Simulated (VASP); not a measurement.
# Be2SeO2 (P4/mmm) in VASP: a series of runs

Be2SeO2 is run at these levels: PBE; tasks: single point, relaxation of cell and atoms.

All numbers are computed with VASP 6.6.1; they aren't measurements. Logs are shortened: lines on timing, memory, paths and dates and some standing lists are left out, and cuts for length are marked.

### Step 1. The cell of the first run

It takes space group P4/mmm (No. 123, tetragonal). The conventional cell has a = 2.927 Å, b = 2.927 Å, c = 6.387 Å, α = 90.00°, β = 90.00°, γ = 90.00°. Within 2.4 Å of Be (site symmetry mmm) lie 4 O at 1.82 Å and 4 Be at 2.07 Å. Within 2.8 Å of Se (site symmetry 4/mmm) lie 2 O at 2.11 Å. Within 2.4 Å of O (site symmetry 4mm) lie 4 Be at 1.82 Å and 1 Se at 2.11 Å and 1 O at 2.16 Å.

The cell was generated, and may not be a known phase.

### Step 2. Single point, PBE

INCAR reads:

```
SYSTEM = Be2SeO2
PREC     = Accurate       ! precision mode
ENCUT    = 600            ! plane-wave cutoff, eV
EDIFF    = 1E-6           ! SCF threshold, eV
ISMEAR   = 0              ! smearing method
SIGMA    = 0.2            ! smearing width, eV
LREAL    = .FALSE.        ! projectors in reciprocal space
LASPH    = .TRUE.         ! aspherical terms in the spheres
NELM     = 120            ! most SCF steps
ALGO     = Normal         ! electronic algorithm
ISIF     = 2              ! what is computed and relaxed
LWAVE    = .FALSE.        ! write WAVECAR
LCHARG   = .FALSE.        ! write CHGCAR
GGA      = PE             ! functional
NBANDS   = 19             ! bands
GGA_COMPAT= .FALSE.
```

KPOINTS reads:

```
Automatic mesh
0
G
  5 5 3
  0 0 0
```

POSCAR reads:

```
Be2SeO2
1.0
    2.9271239083      0.0000000000      0.0000000000
    0.0000000000      2.9271239083      0.0000000000
    0.0000000000      0.0000000000      6.3872973304
Be Se O
2 1 2
Direct
    0.5000000000      0.0000000000      0.5000000000
    0.0000000000      0.5000000000      0.5000000000
    0.0000000000      0.0000000000      0.0000000000
    0.0000000000      0.0000000000      0.3305501495
    0.0000000000      0.0000000000      0.6694498505
```

Potentials or basis: VASP PAW PBE potentials, release 64 (Be, Se, O).

Launch:

```
> cat potpaw_PBE.64/Be/POTCAR potpaw_PBE.64/Se/POTCAR potpaw_PBE.64/O/POTCAR > POTCAR
> mpirun -np 1 vasp_std > vasp.out
```

OUTCAR:

```text
SYSTEM = Be2SeO2
   PREC = Accurate
   ENCUT = 600
   EDIFF = 1E-6
   ISMEAR = 0
   LREAL = .FALSE.
   LASPH = .TRUE.
   NELM = 120
   ISIF = 2
   GGA = PE

 ion  position               nearest neighbor table
   1  0.500  0.000  0.500-   4 1.82   5 1.82   4 1.82   5 1.82   2 2.07   2 2.07   2 2.07   2 2.07

   2  0.000  0.500  0.500-   4 1.82   5 1.82   4 1.82   5 1.82   1 2.07   1 2.07   1 2.07   1 2.07

   3  0.000  0.000  0.000-   4 2.11   5 2.11
   4  0.000  0.000  0.331-   1 1.82   2 1.82   2 1.82   1 1.82   3 2.11
   5  0.000  0.000  0.669-   1 1.82   2 1.82   2 1.82   1 1.82   3 2.11

  LATTYP: Found a simple tetragonal cell.
 ALAT       =     2.9271239083
 C/A-ratio  =     2.1821069181

  Lattice vectors:

 A1 = (   2.9271239083,   0.0000000000,   0.0000000000)
 A2 = (   0.0000000000,   2.9271239083,   0.0000000000)
 A3 = (   0.0000000000,   0.0000000000,   6.3872973304)

Analysis of symmetry for initial positions (statically):
=====================================================================
 Subroutine PRICEL returns:
 Original cell was already a primitive cell.

 Routine SETGRP: Setting up the symmetry group for a
 simple tetragonal supercell.

 Subroutine GETGRP returns: Found 16 space group operations
 (whereof 16 operations were pure point group operations)
 out of a pool of 16 trial point group operations.

The static configuration has the point symmetry D_4h.

Analysis of symmetry for dynamics (positions and initial velocities):
=====================================================================
 Subroutine PRICEL returns:
 Original cell was already a primitive cell.

 Routine SETGRP: Setting up the symmetry group for a
 simple tetragonal supercell.

 Subroutine GETGRP returns: Found 16 space group operations
 (whereof 16 operations were pure point group operations)
 out of a pool of 16 trial point group operations.

The dynamic configuration has the point symmetry D_4h.

 Subroutine INISYM returns: Found 16 space group operations
 (whereof 16 operations are pure point group operations),
 and found     1 'primitive' translations

----------------------------------------------------------------------------------------

                                     Primitive cell

  volume of cell :      54.7267

  direct lattice vectors                    reciprocal lattice vectors
     2.927123908  0.000000000  0.000000000     0.341632275  0.000000000  0.000000000
     0.000000000  2.927123908  0.000000000     0.000000000  0.341632275  0.000000000
     0.000000000  0.000000000  6.387297330     0.000000000  0.000000000  0.156560741

  length of vectors
     2.927123908  2.927123908  6.387297330     0.341632275  0.341632275  0.156560741

  position of ions in fractional coordinates (direct lattice)
     0.500000000  0.000000000  0.500000000
     0.000000000  0.500000000  0.500000000
     0.000000000  0.000000000  0.000000000
     0.000000000  0.000000000  0.330550149
     0.000000000  0.000000000  0.669449851

  ion indices of the primitive-cell ions
   primitive index   ion index
                 1           1
                 2           2
                 3           3
                 4           4
                 5           5

----------------------------------------------------------------------------------------

 KPOINTS: Automatic mesh

Automatic generation of k-mesh.
 Grid dimensions read from file:
 generate k-points for:    5    5    3

 Generating k-lattice:

  Cartesian coordinates                     Fractional coordinates (reciprocal lattice)
     0.068326455  0.000000000  0.000000000     0.200000000  0.000000000  0.000000000
     0.000000000  0.068326455  0.000000000     0.000000000  0.200000000  0.000000000
     0.000000000  0.000000000  0.052186914     0.000000000  0.000000000  0.333333333

  Length of vectors
     0.068326455  0.068326455  0.052186914

  Shift w.r.t. Gamma in fractional coordinates (k-lattice)
     0.000000000  0.000000000  0.000000000

 Subroutine IBZKPT returns following result:
 ===========================================

 Found     12 irreducible k-points:

 Following reciprocal coordinates:
            Coordinates               Weight
  0.000000  0.000000  0.000000      1.000000
  0.200000  0.000000  0.000000      4.000000
  0.400000  0.000000  0.000000      4.000000
  0.200000  0.200000  0.000000      4.000000
  0.400000  0.200000  0.000000      8.000000
  0.400000  0.400000  0.000000      4.000000
  0.000000  0.000000  0.333333      2.000000
  0.200000  0.000000  0.333333      8.000000
  0.400000  0.000000  0.333333      8.000000
  0.200000  0.200000  0.333333      8.000000
  0.400000  0.200000  0.333333     16.000000
  0.400000  0.400000  0.333333      8.000000
   k-points           NKPTS =     12   k-points in BZ     NKDIM =     12   number of bands    NBANDS=     19
   number of dos      NEDOS =    301   number of ions     NIONS =      5
   total plane-waves  NPLWV =  31104
   dimension x,y,z NGX =    24 NGY =   24 NGZ =   54
   dimension x,y,z NGXF=    48 NGYF=   48 NGZF=  108
   ions per type =               2   1   2
   NGX,Y,Z   is equivalent  to a cutoff of  13.63, 13.63, 14.05 a.u.
   NGXF,Y,Z  is equivalent  to a cutoff of  27.26, 27.26, 28.11 a.u.
 SYSTEM =  Be2SeO2
   PREC   = accura    normal or accurate (medium, high low for compatibility)
   ISTART =      0    job   : 0-new  1-cont  2-samecut
   ICHARG =      2    charge: 1-file 2-atom 10-const
   ISPIN  =      1    spin polarized calculation?
   LNONCOLLINEAR =      F non collinear calculations
   LSORBIT =      F    spin-orbit coupling
   LASPH  =      T    aspherical Exc in radial PAW
   ENCUT  =  600.0 eV  44.10 Ry    6.64 a.u.   5.85  5.85 12.76*2*pi/ulx,y,z
   NELM   =    120;   NELMIN=  2; NELMDL= -5     # of ELM steps
   EDIFF  = 0.1E-05   stopping-criterion for ELM
   LREAL  =      F    real-space projection
   EDIFFG = 0.1E-04   stopping-criterion for IOM
   NSW    =      0    number of steps for IOM
   IBRION =     -1    ionic relax: 0-MD 1-quasi-New 2-CG
   NFREE  =      0    steps in history (QN), initial steepest desc. (CG)
   ISIF   =      2    stress and relaxation
   ISYM   =      2    0-nonsym 1-usesym 2-fastsym
   POTIM  = 0.5000    time-step for ionic-motion
   TEBEG  =    0.0;   TEEND  =   0.0 temperature during run
   PSTRESS=    0.0 pullay stress
   NELECT =      22.0000    total number of electrons
   NUPDOWN=      -1.0000    fix difference up-down
   EMIN   =  10.00;   EMAX   =-10.00  energy-range for DOS
   EFERMI =   0.00;   METHOD = LEGACY
   ISMEAR =     0;   SIGMA  =   0.20  broadening in eV -4-tet -1-fermi 0-gaus
   EFERMI_NEDOS =   21; number of points for ismear=-14 and -15
   IALGO  =     38    algorithm
   IMIX   =      4    mixing-type and parameters
     AMIX     =   0.40;   BMIX     =  1.00
     AMIX_MAG =   1.60;   BMIX_MAG =  1.00
  volume/ion in A,a.u.               =      10.95        73.86
  Fermi-wavevector in a.u.,A,eV,Ry     =   1.208229  2.283222 19.862022  1.459817
  Thomas-Fermi vector in A             =   2.343843
   LORBIT       =      0    0 simple, 1 ext, 2 COOP (PROOUT), +10 PAW based schemes
   GGA     = PE    functional components
   LHFCALC =     F    Hartree Fock is set to
   AEXX    =    0.0000 exact exchange contribution
   IVDW    =     0    specifies the selected vdW correction
   LEPSILON=     F    determine dielectric tensor
   LRPA    =     F    only Hartree local field effects (RPA)
 non-spin polarized calculation
 Gauss-broadening in eV      SIGMA  =   0.20
  energy-cutoff  :      600.00
  volume of cell :       54.73
 maximum number of plane-waves:      1836
 NGX is ok and might be reduce to    24

 number of electron      21.9999991 magnetization

 Free energy of the ion-electron system (eV)
  ---------------------------------------------------
  ext. energy  EPLUGINS =         0.00000000
  ---------------------------------------------------
  free energy    TOTEN  =       -25.09542856 eV

  energy without entropy =      -25.04500653  energy(sigma->0) =      -25.07021755

 E-fermi :   5.1552     XC(G=0): -10.2731

 val. band max:        5.0993838445   @ k =   0.4000   0.2000   0.0000
 cond. band min:       5.1691901948   @ k =   0.4000   0.2000   0.3333
 fundamental gap:      0.0698063503
 Fermi energy:         5.1552351646

 k-point     1 :       0.0000    0.0000    0.0000
  band No.  band energies     occupation
      1     -16.3066      2.00000
      2     -14.6246      2.00000
      3      -9.6782      2.00000
      4      -1.6018      2.00000
      5      -1.1645      2.00000
      6      -0.7449      2.00000
[... 11 lines left out ...]
     18      13.2978      0.00000
     19      14.2961      0.00000

 k-point     2 :       0.2000    0.0000    0.0000
  band No.  band energies     occupation
      1     -16.1835      2.00000
      2     -14.4699      2.00000
      3      -9.2778      2.00000
      4      -2.1207      2.00000
      5      -1.3427      2.00000
      6      -0.9508      2.00000
[... 11 lines left out ...]
     18      14.6605      0.00000
     19      16.1372      0.00000

 k-point     3 :       0.4000    0.0000    0.0000
  band No.  band energies     occupation
      1     -15.9719      2.00000
      2     -14.2003      2.00000
      3      -8.4449      2.00000
      4      -3.5228      2.00000
      5      -1.2488      2.00000
      6      -1.1804      2.00000
[... 11 lines left out ...]
     18      15.3806      0.00000
     19      15.4576      0.00000

 k-point     4 :       0.2000    0.2000    0.0000
  band No.  band energies     occupation
      1     -16.0715      2.00000
      2     -14.3202      2.00000
      3      -8.8840      2.00000
      4      -2.1483      2.00000
      5      -1.2714      2.00000
      6      -1.2466      2.00000
[... 143 lines left out ...]
     18      15.3974      0.00000
     19      16.0180      0.00000

 k-point    11 :       0.4000    0.2000    0.3333
  band No.  band energies     occupation
      1     -15.8351      2.00000
      2     -14.1724      2.00000
      3      -7.6326      2.00000
      4      -3.1496      2.00000
      5      -3.0179      2.00000
      6      -1.4349      2.00000
[... 11 lines left out ...]
     18      14.5005      0.00000
     19      15.7236      0.00000

 k-point    12 :       0.4000    0.4000    0.3333
  band No.  band energies     occupation
      1     -15.6893      2.00000
      2     -13.9116      2.00000
      3      -6.8051      2.00000
      4      -2.9784      2.00000
      5      -2.2350      2.00000
      6      -1.8893      2.00000
[... 11 lines left out ...]
     18      14.9378      0.00000
     19      15.2633      0.00000

------------------------ aborting loop because EDIFF is reached ----------------------------------------

  FORCE on cell =-STRESS in cart. coord.  units (eV):
  Direction    XX          YY          ZZ          XY          YZ          ZX
  --------------------------------------------------------------------------------------
  -------------------------------------------------------------------------------------
  Total       -0.0578827     -0.0578827      0.1508677      0.0000000      0.0000000      0.0000000
  in kB       -1.6945714     -1.6945714      4.4167982      0.0000000      0.0000000      0.0000000
  external PRESSURE =       0.3425518 kB  Pullay stress =       0.0000000 kB

 VOLUME and BASIS-vectors are now :
 -----------------------------------------------------------------------------
  energy-cutoff  :      600.00
  volume of cell :       54.73
      direct lattice vectors                 reciprocal lattice vectors
     2.927123908  0.000000000  0.000000000     0.341632275  0.000000000  0.000000000
     0.000000000  2.927123908  0.000000000     0.000000000  0.341632275  0.000000000
     0.000000000  0.000000000  6.387297330     0.000000000  0.000000000  0.156560741

 POSITION                                       TOTAL-FORCE (eV/Angst)
 -----------------------------------------------------------------------------------
      1.46356      0.00000      3.19365         0.000000     -0.000000      0.000000
      0.00000      1.46356      3.19365         0.000000     -0.000000      0.000000
      0.00000      0.00000      0.00000         0.000000     -0.000000      0.000000
      0.00000      0.00000      2.11132         0.000000     -0.000000     -0.044198
      0.00000      0.00000      4.27598        -0.000000      0.000000      0.044198
 -----------------------------------------------------------------------------------
    total drift:                                0.000000      0.000000      0.000000

  FREE ENERGIE OF THE ION-ELECTRON SYSTEM (eV)
  ---------------------------------------------------
  free  energy   TOTEN  =       -25.0954285630 eV

  energy  without entropy=      -25.0450065333  energy(sigma->0) =      -25.07021755
```

Wall time 19 s (1 thread of Intel Xeon 8481C, shared host); peak memory 0.18 GiB.

Results:

- Free energy: -25.0954 eV
- Pressure: 0.0 GPa
- Largest force: 0.044 eV/Å
- Band gap on the k mesh: zero (bands 11 and 12 overlap by 4.08 eV)

Forces on the atoms (eV/Å):
```
Be   0.000  0.000  0.000
Be   0.000  0.000  0.000
Se   0.000  0.000  0.000
O    0.000  0.000 -0.044
O    0.000  0.000  0.044
```

Caveat: the k points lie up to 0.43 Å⁻¹ apart, too coarse for converged energies and pressures of a metal.

### Step 3. Relaxation of cell and atoms, PBE

This run uses another cell than the first one, of 11.96 Å³/atom.

INCAR reads:

```
PREC = Accurate ; ENCUT = 600
EDIFF = 1E-7 ; ISMEAR = 0
SIGMA = 0.2 ; LREAL = False
LASPH = True ; NELM = 120
ALGO = Normal ; ISIF = 3
LWAVE = False ; LCHARG = False
GGA = PE ; IBRION = 2
NSW = 36 ; EDIFFG = -0.08
GGA_COMPAT = False ; NELMIN = 4
```

KPOINTS reads:

```
Automatic mesh
0
Gamma
  4 4 4
```

POSCAR reads:

```
Be2SeO2
1.0
    3.7844216800      0.0000000000      0.0000000000
    0.0000000000      3.7844216800      0.0000000000
    0.0000000000      0.0000000000      4.1746672300
Be Se O
2 1 2
Direct
    0.0000000000      0.5000000000      0.0000000000
    0.5000000000      0.0000000000      0.0000000000
    0.5000000000      0.5000000000      0.0000000000
    0.0000000000      0.0000000000      0.5000000000
    0.5000000000      0.5000000000      0.5000000000
```

Potentials or basis: VASP PAW PBE potentials, release 64 (Be, Se, O).

Launch:

```
> cat potpaw_PBE.64/Be/POTCAR potpaw_PBE.64/Se/POTCAR potpaw_PBE.64/O/POTCAR > POTCAR
> mpirun -np 1 vasp_std > vasp.out
```

OUTCAR:

```text
PREC = Accurate
   ENCUT = 600
   EDIFF = 1E-7
   ISMEAR = 0
   LREAL = False
   LASPH = True
   NELM = 120
   ISIF = 3
   GGA = PE
   IBRION = 2
   NSW = 36
   EDIFFG = -0.08
   NELMIN = 4

 ion  position               nearest neighbor table
   1  0.000  0.500  0.000-   3 1.89   3 1.89
   2  0.500  0.000  0.000-   3 1.89   3 1.89
   3  0.500  0.500  0.000-   1 1.89   2 1.89   2 1.89   1 1.89   5 2.09   5 2.09
   4  0.000  0.000  0.500-
   5  0.500  0.500  0.500-   3 2.09   3 2.09

  LATTYP: Found a simple tetragonal cell.
 ALAT       =     3.7844216800
 C/A-ratio  =     1.1031189394

  Lattice vectors:

 A1 = (   3.7844216800,   0.0000000000,   0.0000000000)
 A2 = (   0.0000000000,   3.7844216800,   0.0000000000)
 A3 = (   0.0000000000,   0.0000000000,   4.1746672300)

Analysis of symmetry for initial positions (statically):
[... 189 lines left out ...]
      6      -3.7958      2.00000
      7       2.2477      2.00000
      8       2.2477      2.00000
      9       2.2717      2.00000
     10       3.9408      1.67623
     11       3.9408      1.67623
     12       4.5706      0.00053
     13       5.6285      0.00000
     14       6.8973      0.00000
[... 499 lines left out ...]
--------------------------------------- Ionic step        6  -------------------------------------------

 number of electron      22.0000017 magnetization

 Free energy of the ion-electron system (eV)
  ---------------------------------------------------
  ext. energy  EPLUGINS =         0.00000000
  ---------------------------------------------------
  free energy    TOTEN  =       -18.53653862 eV

  energy without entropy =      -18.53004753  energy(sigma->0) =      -18.53329308

 E-fermi :   3.2470     XC(G=0):  -9.6691

 val. band max:        3.0244109964   @ k =   0.0000   0.0000   0.5000
 cond. band min:       3.2619610583   @ k =   0.5000   0.5000   0.0000
 fundamental gap:      0.2375500620
 Fermi energy:         3.2470333785

 k-point     1 :       0.0000    0.0000    0.0000
  band No.  band energies     occupation
      1     -17.1115      2.00000
      2     -11.9689      2.00000
      3      -8.0266      2.00000
      4      -6.0515      2.00000
      5      -3.8284      2.00000
      6      -3.8284      2.00000
      7       2.5307      2.00000
      8       2.6058      1.99999
      9       2.6058      1.99999
     10       2.8086      1.99807
     11       2.8086      1.99807
     12       3.7547      0.00033
     13       3.8125      0.00006
     14       8.4542      0.00000
[... 337 lines left out ...]
  FREE ENERGIE OF THE ION-ELECTRON SYSTEM (eV)
  ---------------------------------------------------
  free  energy   TOTEN  =       -18.5365386241 eV

  energy  without entropy=      -18.5300475301  energy(sigma->0) =      -18.53329308

 reached required accuracy - stopping structural energy minimisation
```

CONTCAR:

```text
Be2SeO2
   1.00000000000000
     4.2211036920892688    0.0000000000000000    0.0000000000000000
     0.0000000000000000    4.2211036920892688    0.0000000000000000
     0.0000000000000000   -0.0000000000000000    3.6126051902556049
  Be              Se              O
     2     1     2
Direct
     0.0000000000000000    0.5000000000000000    1.0000000000000000
     0.5000000000000000    0.0000000000000000    1.0000000000000000
     0.5000000000000000    0.5000000000000000    0.0000000000000000
     0.0000000000000000    1.0000000000000000    0.5000000000000000
     0.5000000000000000    0.5000000000000000    0.5000000000000000

  0.00000000E+00  0.00000000E+00  0.00000000E+00
  0.00000000E+00  0.00000000E+00  0.00000000E+00
  0.00000000E+00  0.00000000E+00  0.00000000E+00
  0.00000000E+00  0.00000000E+00  0.00000000E+00
  0.00000000E+00  0.00000000E+00  0.00000000E+00
```

Run time: 1.8 min. Hardware: 1 thread of Intel Xeon 8481C, shared host; peak memory 0.19 GiB.

What came out:

* Free energy: -18.5365 eV
* Relaxed volume: 12.87 Å³/atom
* Relaxed cell: a = 4.221 Å, b = 4.221 Å, c = 3.613 Å, α = 90.00°, β = 90.00°, γ = 90.00°
* Space group after relaxing (to 0.1 Å): P4/mmm (No. 123)
* Energy gained by relaxing: 550.5 meV/atom
* Ionic steps: 6
* Pressure after relaxing: -0.1 GPa
* Band gap on the k mesh: 0.24 eV (least direct gap 0.39 eV)

The path:
| step | energy change (eV) | largest force (eV/Å) | pressure (GPa) | volume (Å³) |
| --- | --- | --- | --- | --- |
| 1 | 0.0000 | 0.0000 | 14.73 | 59.79 |
| 2 | -2.6118 | 0.0000 | -6.63 | 68.62 |
| 3 | -2.6350 | 0.0000 | -6.79 | 69.25 |
| 4 | -2.6378 | 0.0000 | 2.76 | 64.18 |
| 5 | -2.7179 | 0.0000 | -2.53 | 66.60 |
| 6 | -2.7524 | 0.0000 | -0.11 | 64.37 |

Final structure:
```cif
data_structure
_symmetry_space_group_name_H-M 'P 1'
_symmetry_Int_Tables_number 1
_cell_length_a 4.2211
_cell_length_b 4.2211
_cell_length_c 3.6126
_cell_angle_alpha 90.000
_cell_angle_beta 90.000
_cell_angle_gamma 90.000
_cell_volume 64.37
loop_
_atom_site_label
_atom_site_type_symbol
_atom_site_fract_x
_atom_site_fract_y
_atom_site_fract_z
_atom_site_occupancy
Be1 Be 0.00000 0.50000 0.00000 1
Be2 Be 0.50000 0.00000 0.00000 1
Se1 Se 0.50000 0.50000 0.00000 1
O1 O 0.00000 0.00000 0.50000 1
O2 O 0.50000 0.50000 0.50000 1
```

A k mesh can miss the band edges.

The gap in the log of VASP goes by the Fermi energy; the results here count the filled bands.